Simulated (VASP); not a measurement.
# Ge2Sb (P6/mmm) in VASP: single point with PBE

Aim: the single point of Ge2Sb with PBE.

Everything below comes from runs of VASP 6.6.1. Logs are shortened: lines on timing, memory, paths and dates and some standing lists are left out, and cuts for length are marked.

**1. The cell of the first run**

Symmetry: P6/mmm, No. 191, hexagonal system. Conventional cell: a = 3.081 Å, b = 3.081 Å, c = 8.464 Å, α = 90.00°, β = 90.00°, γ = 120.00°. Within 3.5 Å of Ge (site symmetry 6mm) lie 7 Ge at 2.68 to 3.08 Å and 1 Sb at 2.89 Å. Within 3.8 Å of Sb (site symmetry 6/mmm) lie 2 Ge at 2.89 Å and 6 Sb at 3.08 Å.

**2. Single point, PBE**

File INCAR:

```
SYSTEM = Ge2Sb
PREC = Accurate
ENCUT = 500
EDIFF = 1E-6
ISMEAR = 0
SIGMA = 0.2
LREAL = .FALSE.
LASPH = .TRUE.
NELM = 120
ALGO = Normal
ISIF = 2
LWAVE = .FALSE.
LCHARG = .TRUE.
GGA = PE
LELF = .TRUE.
LVHAR = .TRUE.
NBANDS = 42
GGA_COMPAT = .FALSE.
```

File KPOINTS:

```
Automatic mesh
0
G
  8 4 4
  0 0 0
```

File POSCAR:

```
Ge2Sb
1.0
    1.5404234865     -2.6680917438      0.0000000000
   -4.6212704594     -2.6680917438      0.0000000000
    0.0000000000      0.0000000000     -8.4639890870
Ge Sb
4 2
Direct
    0.5000000000      0.5000000000      0.3418703634
    0.0000000000      0.0000000000      0.3418703634
    0.5000000000      0.5000000000      0.6581296366
    1.0000000000      1.0000000000      0.6581296366
    0.0000000000      1.0000000000      1.0000000000
    0.5000000000      0.5000000000      1.0000000000
```

Potentials or basis: VASP PAW PBE potentials, release 64 (Ge_d, Sb).

Launch:

```console
> cat potpaw_PBE.64/Ge_d/POTCAR potpaw_PBE.64/Sb/POTCAR > POTCAR
> mpirun -np 1 vasp_std > vasp.out
```

OUTCAR:

```text
SYSTEM = Ge2Sb
   PREC = Accurate
   ENCUT = 500
   EDIFF = 1E-6
   ISMEAR = 0
   LREAL = .FALSE.
   LASPH = .TRUE.
   NELM = 120
   ISIF = 2
   GGA = PE

 ion  position               nearest neighbor table
   1  0.500  0.500  0.342-   3 2.68   6 2.89
   2  0.000  0.000  0.342-   4 2.68   5 2.89
   3  0.500  0.500  0.658-   1 2.68   6 2.89
   4  0.000  0.000  0.658-   2 2.68   5 2.89
   5  0.000  0.000  0.000-   2 2.89   4 2.89   6 3.08   6 3.08   6 3.08   6 3.08
   6  0.500  0.500  0.000-   1 2.89   3 2.89   5 3.08   5 3.08   5 3.08   5 3.08

  LATTYP: Found a simple orthorhombic cell.
 ALAT       =     3.0808469730
 B/A-ratio  =     1.7320508075
 C/A-ratio  =     2.7472929234

  Lattice vectors:

 A1 = (   1.5404234865,  -2.6680917438,   0.0000000000)
 A2 = (  -4.6212704594,  -2.6680917438,   0.0000000000)
 A3 = (   0.0000000000,   0.0000000000,  -8.4639890870)

Analysis of symmetry for initial positions (statically):
=====================================================================
 Subroutine PRICEL returns following result:

  LATTYP: Found a hexagonal cell.
 ALAT       =     3.0808469730
 C/A-ratio  =     2.7472929234

  Lattice vectors:

 A1 = (  -1.5404234865,   2.6680917438,   0.0000000000)
 A2 = (   3.0808469729,   0.0000000000,   0.0000000000)
 A3 = (   0.0000000000,   0.0000000000,  -8.4639890870)

   2 primitive cells build up your supercell.

 Routine SETGRP: Setting up the symmetry group for a
 simple orthorhombic supercell.

 Subroutine GETGRP returns: Found  8 space group operations
 (whereof  8 operations were pure point group operations)
 out of a pool of  8 trial point group operations.

The static configuration has the point symmetry D_2h.

Analysis of symmetry for dynamics (positions and initial velocities):
=====================================================================
 Subroutine PRICEL returns following result:

  LATTYP: Found a hexagonal cell.
 ALAT       =     3.0808469730
 C/A-ratio  =     2.7472929234

  Lattice vectors:

 A1 = (  -1.5404234865,   2.6680917438,   0.0000000000)
 A2 = (   3.0808469729,   0.0000000000,   0.0000000000)
 A3 = (   0.0000000000,   0.0000000000,  -8.4639890870)

   2 primitive cells build up your supercell.

 Routine SETGRP: Setting up the symmetry group for a
 simple orthorhombic supercell.

 Subroutine GETGRP returns: Found  8 space group operations
 (whereof  8 operations were pure point group operations)
 out of a pool of  8 trial point group operations.

The dynamic configuration has the point symmetry D_2h.

 Subroutine INISYM returns: Found  8 space group operations
 (whereof  8 operations are pure point group operations),
 and found     2 'primitive' translations

----------------------------------------------------------------------------------------

                                     Primitive cell

  volume of cell :      69.5738

  direct lattice vectors                    reciprocal lattice vectors
    -1.540423487  2.668091744  0.000000000     0.000000000  0.374799706  0.000000000
     3.080846973  0.000000000  0.000000000     0.324586066  0.187399853  0.000000000
     0.000000000  0.000000000 -8.463989087     0.000000000  0.000000000 -0.118147600

  length of vectors
     3.080846973  3.080846973  8.463989087     0.374799706  0.374799706  0.118147600

  position of ions in fractional coordinates (direct lattice)
     0.000000000  0.000000000  0.341870363
     0.000000000  0.000000000  0.658129637
     0.000000000  0.000000000  0.000000000

  ion indices of the primitive-cell ions
   primitive index   ion index
                 1           1
                 2           3
                 3           6

----------------------------------------------------------------------------------------

 KPOINTS: Automatic mesh

Automatic generation of k-mesh.
 Grid dimensions read from file:
 generate k-points for:    8    4    4

 Generating k-lattice:

  Cartesian coordinates                     Fractional coordinates (reciprocal lattice)
     0.020286629 -0.035137472  0.000000000     0.125000000  0.000000000  0.000000000
    -0.040573258 -0.023424982  0.000000000     0.000000000  0.250000000  0.000000000
     0.000000000  0.000000000 -0.029536900     0.000000000  0.000000000  0.250000000

  Length of vectors
     0.040573258  0.046849963  0.029536900

  Shift w.r.t. Gamma in fractional coordinates (k-lattice)
     0.000000000  0.000000000  0.000000000

 Subroutine IBZKPT returns following result:
 ===========================================

 Found     45 irreducible k-points:

 Following reciprocal coordinates:
            Coordinates               Weight
  0.000000  0.000000  0.000000      1.000000
  0.125000 -0.000000  0.000000      2.000000
  0.250000 -0.000000  0.000000      2.000000
  0.375000 -0.000000  0.000000      2.000000
  0.500000 -0.000000  0.000000      1.000000
  0.000000  0.250000  0.000000      2.000000
[... 16 lines left out ...]
  0.250000  0.250000  0.250000      8.000000
  0.375000  0.250000  0.250000      8.000000
 [... further k-points ...]
   k-points           NKPTS =     45   k-points in BZ     NKDIM =     45   number of bands    NBANDS=     42
   number of dos      NEDOS =    301   number of ions     NIONS =      6
   total plane-waves  NPLWV =  61440
   dimension x,y,z NGX =    24 NGY =   40 NGZ =   64
   dimension x,y,z NGXF=    48 NGYF=   80 NGZF=  128
   ions per type =               4   2
   NGX,Y,Z   is equivalent  to a cutoff of  12.95, 12.46, 12.57 a.u.
   NGXF,Y,Z  is equivalent  to a cutoff of  25.90, 24.92, 25.14 a.u.
 SYSTEM =  Ge2Sb
   PREC   = accura    normal or accurate (medium, high low for compatibility)
   ISTART =      0    job   : 0-new  1-cont  2-samecut
   ICHARG =      2    charge: 1-file 2-atom 10-const
   ISPIN  =      1    spin polarized calculation?
   LNONCOLLINEAR =      F non collinear calculations
   LSORBIT =      F    spin-orbit coupling
   LASPH  =      T    aspherical Exc in radial PAW
   ENCUT  =  500.0 eV  36.75 Ry    6.06 a.u.   5.62  9.73 15.43*2*pi/ulx,y,z
   NELM   =    120;   NELMIN=  2; NELMDL= -5     # of ELM steps
   EDIFF  = 0.1E-05   stopping-criterion for ELM
   LREAL  =      F    real-space projection
   EDIFFG = 0.1E-04   stopping-criterion for IOM
   NSW    =      0    number of steps for IOM
   IBRION =     -1    ionic relax: 0-MD 1-quasi-New 2-CG
   NFREE  =      0    steps in history (QN), initial steepest desc. (CG)
   ISIF   =      2    stress and relaxation
   ISYM   =      2    0-nonsym 1-usesym 2-fastsym
   POTIM  = 0.5000    time-step for ionic-motion
   TEBEG  =    0.0;   TEEND  =   0.0 temperature during run
   PSTRESS=    0.0 pullay stress
   NELECT =      66.0000    total number of electrons
   NUPDOWN=      -1.0000    fix difference up-down
   EMIN   =  10.00;   EMAX   =-10.00  energy-range for DOS
   EFERMI =   0.00;   METHOD = LEGACY
   ISMEAR =     0;   SIGMA  =   0.20  broadening in eV -4-tet -1-fermi 0-gaus
   EFERMI_NEDOS =   21; number of points for ismear=-14 and -15
   IALGO  =     38    algorithm
   IMIX   =      4    mixing-type and parameters
     AMIX     =   0.40;   BMIX     =  1.00
     AMIX_MAG =   1.60;   BMIX_MAG =  1.00
  volume/ion in A,a.u.               =      23.19       156.50
  Fermi-wavevector in a.u.,A,eV,Ry     =   1.276725  2.412661 22.177872  1.630028
  Thomas-Fermi vector in A             =   2.409365
   LORBIT       =      0    0 simple, 1 ext, 2 COOP (PROOUT), +10 PAW based schemes
   GGA     = PE    functional components
   LHFCALC =     F    Hartree Fock is set to
   AEXX    =    0.0000 exact exchange contribution
   IVDW    =     0    specifies the selected vdW correction
   LEPSILON=     F    determine dielectric tensor
   LRPA    =     F    only Hartree local field effects (RPA)
 non-spin polarized calculation
 Gauss-broadening in eV      SIGMA  =   0.20
  energy-cutoff  :      500.00
  volume of cell :      139.15
 maximum number of plane-waves:      3559
 NGX is ok and might be reduce to    24

 number of electron      65.9999991 magnetization

 Free energy of the ion-electron system (eV)
  ---------------------------------------------------
  ext. energy  EPLUGINS =         0.00000000
  ---------------------------------------------------
  free energy    TOTEN  =       -24.41960261 eV

  energy without entropy =      -24.35185216  energy(sigma->0) =      -24.38572738

 E-fermi :   6.5806     XC(G=0): -10.4376

 val. band max:        6.5094332217   @ k =   0.5000  -0.0000   0.2500
 cond. band min:       6.5884849219   @ k =   0.5000  -0.0000   0.5000
 fundamental gap:      0.0790517002
 Fermi energy:         6.5805933264

 k-point     1 :       0.0000    0.0000    0.0000
  band No.  band energies     occupation
      1     -18.0900      2.00000
      2     -18.0773      2.00000
      3     -18.0463      2.00000
      4     -18.0359      2.00000
      5     -18.0335      2.00000
      6     -18.0335      2.00000
[... 34 lines left out ...]
     41      12.6868      0.00000
     42      13.1830      0.00000

 k-point     2 :       0.1250   -0.0000    0.0000
  band No.  band energies     occupation
      1     -18.0862      2.00000
      2     -18.0691      2.00000
      3     -18.0364      2.00000
      4     -18.0344      2.00000
      5     -18.0341      2.00000
      6     -18.0292      2.00000
[... 34 lines left out ...]
     41      12.3691      0.00000
     42      12.4403      0.00000

 k-point     3 :       0.2500   -0.0000    0.0000
  band No.  band energies     occupation
      1     -18.0772      2.00000
      2     -18.0548      2.00000
      3     -18.0357      2.00000
      4     -18.0303      2.00000
      5     -18.0292      2.00000
      6     -18.0217      2.00000
[... 897 lines left out ...]
      4     -18.0344      2.00000
      5     -18.0295      2.00000
      6     -18.0251      2.00000
[... 34 lines left out ...]
     41      11.6098      0.00000
     42      11.8003      0.00000

 k-point    24 :       0.3750    0.2500    0.2500
  band No.  band energies     occupation
      1     -18.0728      2.00000
      2     -18.0601      2.00000
      3     -18.0386      2.00000
      4     -18.0333      2.00000
      5     -18.0301      2.00000
      6     -18.0295      2.00000
[... 34 lines left out ...]
     41      10.1994      0.00000
     42      10.7775      0.00000

 [... further k-points ...]

------------------------ aborting loop because EDIFF is reached ----------------------------------------

  FORCE on cell =-STRESS in cart. coord.  units (eV):
  Direction    XX          YY          ZZ          XY          YZ          ZX
  --------------------------------------------------------------------------------------
  -------------------------------------------------------------------------------------
  Total        0.5391817     -0.9216281      1.4919515      1.2650985      0.0000000      0.0000000
  in kB        6.2082585    -10.6118313     17.1786615     14.5666250      0.0000000      0.0000000
  external PRESSURE =       4.2583629 kB  Pullay stress =       0.0000000 kB

 VOLUME and BASIS-vectors are now :
 -----------------------------------------------------------------------------
  energy-cutoff  :      500.00
  volume of cell :      139.15
      direct lattice vectors                 reciprocal lattice vectors
     1.540423486 -2.668091744  0.000000000     0.162293033 -0.281099779  0.000000000
    -4.621270459 -2.668091744  0.000000000    -0.162293033 -0.093699926  0.000000000
     0.000000000  0.000000000 -8.463989087     0.000000000  0.000000000 -0.118147600

 POSITION                                       TOTAL-FORCE (eV/Angst)
 -----------------------------------------------------------------------------------
     -1.54042     -2.66809     -2.89359        -0.000000      0.000000      0.132164
      0.00000      0.00000     -2.89359         0.000000      0.000000      0.132164
     -1.54042     -2.66809     -5.57040         0.000000     -0.000000     -0.132164
      0.00000      0.00000     -5.57040        -0.000000     -0.000000     -0.132164
      0.00000      0.00000      0.00000        -0.000000      0.000000     -0.000000
     -1.54042     -2.66809      0.00000        -0.000000      0.000000      0.000000
 -----------------------------------------------------------------------------------
    total drift:                                0.000000      0.000000     -0.000000

  FREE ENERGIE OF THE ION-ELECTRON SYSTEM (eV)
  ---------------------------------------------------
  free  energy   TOTEN  =       -24.4196026066 eV

  energy  without entropy=      -24.3518521611  energy(sigma->0) =      -24.38572738
```

Wall time 3 min (1 thread of Intel Xeon (Emerald Rapids), shared host); peak memory 0.36 GiB.

What came out:

```
Free energy            : -24.4196 eV
Pressure               : 0.4 GPa
Largest force          : 0.132 eV/Å
Band gap on the k mesh : zero (bands 33 and 34 overlap by 4.67 eV)
```

Forces in eV/Å, atoms in the order of the input:
```
Ge   0.000  0.000  0.132
Ge   0.000  0.000  0.132
Ge   0.000  0.000 -0.132
Ge   0.000  0.000 -0.132
Sb   0.000  0.000  0.000
Sb   0.000  0.000  0.000
```

Levels at points of the mesh, in eV from the Fermi level:
```tsv
k point	band 31	band 32	band 33	band 34	band 35	band 36
(0.00, 0.00, 0.00)	-2.74	0.24	0.48	2.54	4.12	4.76
(0.50, 0.00, 0.00)	-1.58	-1.58	-0.93	-0.93	0.19	0.19
(0.00, 0.50, 0.00)	-0.28	-0.28	1.47	1.47	2.20	2.20
(0.50, 0.50, 0.00)	-2.74	-2.74	0.24	0.24	0.49	0.49
(0.00, 0.00, 0.50)	-2.15	1.06	1.99	2.72	3.04	3.53
(0.50, 0.00, 0.50)	-2.30	-2.30	-1.46	-1.46	-0.30	-0.30
(0.00, 0.50, 0.50)	0.59	0.59	2.36	2.36	3.02	3.02
(0.50, 0.50, 0.50)	-2.40	-2.40	-2.15	-2.15	2.72	2.72
```

Caveat: spin-orbit coupling is left out, which moves the levels of the heavy elements.

The gap in the log of VASP goes by the Fermi energy; the results here count the filled bands.